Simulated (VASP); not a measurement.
# GeBr2 (P-3m1) in VASP: further runs, part 2 of 2

VASP 6.6.1. Earlier steps stand in the parts before.

### 3 Single point, LDA

This run uses another cell than the first one, of 27.47 Å³/atom.

INCAR

```
SYSTEM = GeBr2
PREC = Accurate ; ENCUT = 500
EDIFF = 1E-6 ; ISMEAR = -1
SIGMA = 0.02 ; LREAL = .False.
LASPH = .True. ; NELM = 120
ALGO = Normal ; ISIF = 2
LWAVE = .False. ; LCHARG = .False.
NBANDS = 21 ; GGA_COMPAT = .False.
```

KPOINTS

```
Automatic mesh
0
Gamma
  5 5 3
  0 0 0
```

POSCAR

```
GeBr2
1.0
    3.9386441345      0.0000000000      0.0000000000
   -1.9693220673      3.4109658770      0.0000000000
    0.0000000000      0.0000000000      6.1346813860
Ge Br
1 2
Direct
    0.0000000000      0.0000000000      0.0000000000
    0.3333333333      0.6666666667      0.2617156066
    0.6666666667      0.3333333333      0.7382843934
```

Potentials or basis: VASP PAW LDA potentials, release 64 (Ge_d, Br).

Launch:

```
$ cat potpaw_LDA.64/Ge_d/POTCAR potpaw_LDA.64/Br/POTCAR > POTCAR
$ mpirun -np 1 vasp_std > vasp.out
```

OUTCAR:

```text
SYSTEM = GeBr2
   PREC = Accurate
   ENCUT = 500
   EDIFF = 1E-6
   ISMEAR = -1
   LREAL = .False.
   LASPH = .True.
   NELM = 120
   ISIF = 2

 ion  position               nearest neighbor table
   1  0.000  0.000  0.000-   2 2.78   3 2.78   3 2.78   2 2.78   3 2.78   2 2.78
   2  0.333  0.667  0.262-   1 2.78   1 2.78   1 2.78
   3  0.667  0.333  0.738-   1 2.78   1 2.78   1 2.78

  LATTYP: Found a hexagonal cell.
 ALAT       =     3.9386441345
 C/A-ratio  =     1.5575617336

  Lattice vectors:

 A1 = (   3.9386441345,   0.0000000000,   0.0000000000)
 A2 = (  -1.9693220673,   3.4109658770,   0.0000000000)
 A3 = (   0.0000000000,   0.0000000000,   6.1346813860)

Analysis of symmetry for initial positions (statically):
=====================================================================
 Subroutine PRICEL returns:
 Original cell was already a primitive cell.

 Routine SETGRP: Setting up the symmetry group for a
 hexagonal supercell.

 Subroutine GETGRP returns: Found 12 space group operations
 (whereof 12 operations were pure point group operations)
[... 149 lines left out ...]
  free energy    TOTEN  =       -11.07252887 eV

  energy without entropy =      -11.07252887  energy(sigma->0) =      -11.07252887

 E-fermi :   2.2853     XC(G=0):  -9.3076

 val. band max:        1.7537373635   @ k =   0.2000   0.0000   0.3333
 cond. band min:       3.8140547383   @ k =   0.0000   0.0000   0.3333
 fundamental gap:      2.0603173748
 Fermi energy:         2.2852666059

 k-point     1 :       0.0000    0.0000    0.0000
  band No.  band energies     occupation
      1     -22.4175      2.00000
      2     -22.4175      2.00000
      3     -22.4135      2.00000
      4     -22.4108      2.00000
      5     -22.4108      2.00000
      6     -13.2805      2.00000
[... 277 lines left out ...]
     20      11.1884      0.00000
     21      12.0005      0.00000

------------------------ aborting loop because EDIFF is reached ----------------------------------------

  FORCE on cell =-STRESS in cart. coord.  units (eV):
  Direction    XX          YY          ZZ          XY          YZ          ZX
  --------------------------------------------------------------------------------------
  -------------------------------------------------------------------------------------
  Total       -0.2687730     -0.2687730     -0.2865719      0.0000000      0.0000000      0.0000000
  in kB       -5.2249253     -5.2249253     -5.5709347      0.0000000      0.0000000      0.0000000
  external PRESSURE =      -5.3402618 kB  Pullay stress =       0.0000000 kB

 VOLUME and BASIS-vectors are now :
 -----------------------------------------------------------------------------
  energy-cutoff  :      500.00
  volume of cell :       82.42
      direct lattice vectors                 reciprocal lattice vectors
     3.938644135  0.000000000  0.000000000     0.253894479  0.146586046  0.000000000
    -1.969322067  3.410965877  0.000000000     0.000000000  0.293172091  0.000000000
     0.000000000  0.000000000  6.134681386     0.000000000  0.000000000  0.163007651

 POSITION                                       TOTAL-FORCE (eV/Angst)
 -----------------------------------------------------------------------------------
      0.00000      0.00000      0.00000         0.000000      0.000000      0.000000
     -0.00000      2.27398      1.60554        -0.000000      0.000000     -0.061901
      1.96932      1.13699      4.52914         0.000000     -0.000000      0.061901
 -----------------------------------------------------------------------------------
    total drift:                                0.000000     -0.000000      0.000000

  FREE ENERGIE OF THE ION-ELECTRON SYSTEM (eV)
  ---------------------------------------------------
  free  energy   TOTEN  =       -11.0725288720 eV

  energy  without entropy=      -11.0725288720  energy(sigma->0) =      -11.07252887
```

OSZICAR:

```text
N       E                     dE             d eps       ncg     rms          rms(c)
DAV:   1     0.233723738251E+03    0.23372E+03   -0.12847E+04   603   0.211E+03
DAV:   2     0.204344807582E+02   -0.21329E+03   -0.20238E+03   559   0.604E+02
DAV:   3    -0.100200169314E+02   -0.30454E+02   -0.30179E+02   617   0.128E+02
DAV:   4    -0.112129129360E+02   -0.11929E+01   -0.11922E+01   594   0.289E+01
DAV:   5    -0.112372892377E+02   -0.24376E-01   -0.24375E-01   641   0.455E+00    0.532E+00
DAV:   6    -0.110788188380E+02    0.15847E+00   -0.43302E-01   666   0.396E+00    0.329E+00
DAV:   7    -0.110736547278E+02    0.51641E-02   -0.94893E-02   637   0.144E+00    0.106E+00
DAV:   8    -0.110725735766E+02    0.10812E-02   -0.12600E-02   680   0.968E-01    0.101E-01
DAV:   9    -0.110725160407E+02    0.57536E-04   -0.11735E-03   599   0.278E-01    0.531E-02
DAV:  10    -0.110725278140E+02   -0.11773E-04   -0.87835E-05   584   0.544E-02    0.228E-02
DAV:  11    -0.110725289141E+02   -0.11000E-05   -0.66351E-06   579   0.171E-02    0.547E-03
DAV:  12    -0.110725288720E+02    0.42073E-07   -0.11475E-06   382   0.533E-03
   1 F= -.11072529E+02 E0= -.11072529E+02  d E =-.254678E-12
```

stdout:

```text
POSCAR found type information on POSCAR GeBr
 POSCAR found :  2 types and       3 ions
 scaLAPACK will be used
 LDA part: xc-table for (Slater(with rela. corr.)+CA(PZ))
 , standard interpolation
 POSCAR, INCAR and KPOINTS ok, starting setup
 FFT: planning ... GRIDC
 FFT: planning ... GRID_SOFT
 FFT: planning ... GRID
 WAVECAR not read
 entering main loop
```

It took 20 s on 1 thread of Intel Xeon 8259CL, shared host; peak memory 0.17 GiB.

Results:

| Property | Result |
| --- | --- |
| Free energy | -11.0725 eV |
| Pressure | -0.5 GPa |
| Largest force | 0.062 eV/Å |
| Band gap on the k mesh | 2.06 eV (least direct gap 2.17 eV) |

Forces in eV/Å, atoms in the order of the input:
```
Ge   0.000  0.000  0.000
Br   0.000  0.000 -0.062
Br   0.000  0.000  0.062
```

Levels at points of the mesh, in eV from the valence-band top:
```csv
k point,band 11,band 12,band 13,band 14,band 15,band 16,band 17,band 18
"(0.00, 0.00, 0.00)",-1.58,-1.58,-1.33,-1.27,2.31,3.47,3.47,7.42
```

A k mesh can miss the band edges.

### 4 Relaxation of cell and atoms, LDA

This run uses another cell than the first one, of 26.56 Å³/atom.

INCAR

```
SYSTEM = GeBr2
  PREC = Accurate
  ENCUT = 500
  EDIFF = 1E-7
  ISMEAR = -1
  SIGMA = 0.02
  LREAL = .FALSE.
  LASPH = .TRUE.
  NELM = 120
  ALGO = Normal
  ISIF = 3
  LWAVE = .FALSE.
  LCHARG = .FALSE.
  GGA = CA
  IBRION = 2
  NSW = 60
  EDIFFG = -0.02
  GGA_COMPAT = .FALSE.
  NELMIN = 4
```

KPOINTS

```
regular mesh
0
G
  5 5 3
  0 0 0
```

POSCAR

```
GeBr2
1.0
    3.8600000000      0.0000000000      0.0000000000
   -1.9300000000      3.3428580586      0.0000000000
    0.0000000000      0.0000000000      6.1760000000
Ge Br
1 2
Direct
    0.0000000000      0.0000000000      0.0000000000
    0.3333333333      0.6666666667      0.2500000000
    0.6666666667      0.3333333333      0.7500000000
```

Launch:

```
$ cat potpaw_LDA.64/Ge_d/POTCAR potpaw_LDA.64/Br/POTCAR > POTCAR
$ mpirun -np 1 vasp_std > vasp.out
```

Wall time 3.5 min (1 thread of Intel Xeon 8259CL, shared host); peak memory 0.17 GiB.

Results (log left out):

| Property | Result |
| --- | --- |
| Free energy | -11.0735 eV |
| Relaxed volume | 27.07 Å³/atom |
| Relaxed cell | a = 3.923 Å, b = 3.923 Å, c = 6.091 Å, α = 90.00°, β = 90.00°, γ = 120.00° |
| Space group after relaxing (to 0.1 Å) | P-3m1 (No. 164) |
| Energy gained by relaxing | 17.6 meV/atom |
| Ionic steps | 12 |
| Pressure after relaxing | 0.0 GPa |
| Largest force after relaxing | 0.005 eV/Å |
| Band gap on the k mesh | 2.04 eV (least direct gap 2.15 eV) |

Forces in eV/Å, atoms in the order of the input:
```
Ge   0.000  0.000  0.000
Br   0.000  0.000  0.005
Br   0.000  0.000 -0.005
```

Step by step:
| step | energy change (eV) | largest force (eV/Å) | pressure (GPa) | volume (Å³) |
| --- | --- | --- | --- | --- |
| 1 | 0.0000 | 0.5251 | 2.84 | 79.69 |
| 2 | -0.0414 | 0.0379 | -0.92 | 85.24 |
| 3 | -0.0455 | 0.0851 | -0.10 | 83.89 |
| 4 | -0.0455 | 0.0770 | -0.17 | 83.98 |
| 5 | -0.0464 | 0.0713 | -0.17 | 83.77 |
| 6 | -0.0488 | 0.0539 | -0.11 | 83.15 |
| 7 | -0.0519 | 0.0161 | -0.04 | 81.92 |
| 8 | -0.0488 | 0.0790 | 0.26 | 79.49 |
| 9 | -0.0524 | 0.0024 | 0.07 | 81.29 |
| 10 | -0.0526 | 0.0264 | -0.17 | 81.53 |
| 11 | -0.0526 | 0.0195 | -0.12 | 81.46 |
| 12 | -0.0528 | 0.0047 | 0.02 | 81.20 |

Final structure:
```xyz
3
Lattice="3.9235 0.0000 0.0000 -1.9617 3.3978 0.0000 0.0000 0.0000 6.0912" Properties=species:S:1:pos:R:3 pbc="T T T"
Ge    0.0000    0.0000    0.0000
Br    0.0000    2.2652    1.5976
Br    1.9617    1.1326    4.4936
```

Levels at points of the mesh, in eV from the valence-band top:
| k point | band 11 | band 12 | band 13 | band 14 | band 15 | band 16 | band 17 | band 18 |
| --- | --- | --- | --- | --- | --- | --- | --- | --- |
| (0.00, 0.00, 0.00) | -1.63 | -1.63 | -1.35 | -1.29 | 2.29 | 3.47 | 3.47 | 7.47 |

A k mesh can miss the band edges.

### 5 Overview

```tsv
task	cell	gap on the mesh (eV)	pressure (GPa)	largest force (eV/Å)
single point	a = 3.919, b = 3.919, c = 6.104 Å, angles 90.0, 90.0, 120.0°, 3 atoms, atomic positions A	2.04	0.1	0.02
single point	a = 3.939, b = 3.939, c = 6.135 Å, angles 90.0, 90.0, 120.0°, 3 atoms, atomic positions A	2.06	-0.5	0.06
relaxation of cell and atoms	relaxed from a = 3.860, b = 3.860, c = 6.176 Å, angles 90.0, 90.0, 120.0°, 3 atoms, atomic positions B	2.04	0.0	-
```

Alike in all rows: level LDA; potentials or basis VASP PAW LDA potentials, release 64 (Ge_d, Br); no spin polarisation; k mesh 5 × 5 × 3; cutoff (eV) 500; smearing fermi-dirac 0.02 eV.

Absolute energies hang on the potentials; compare differences alone.
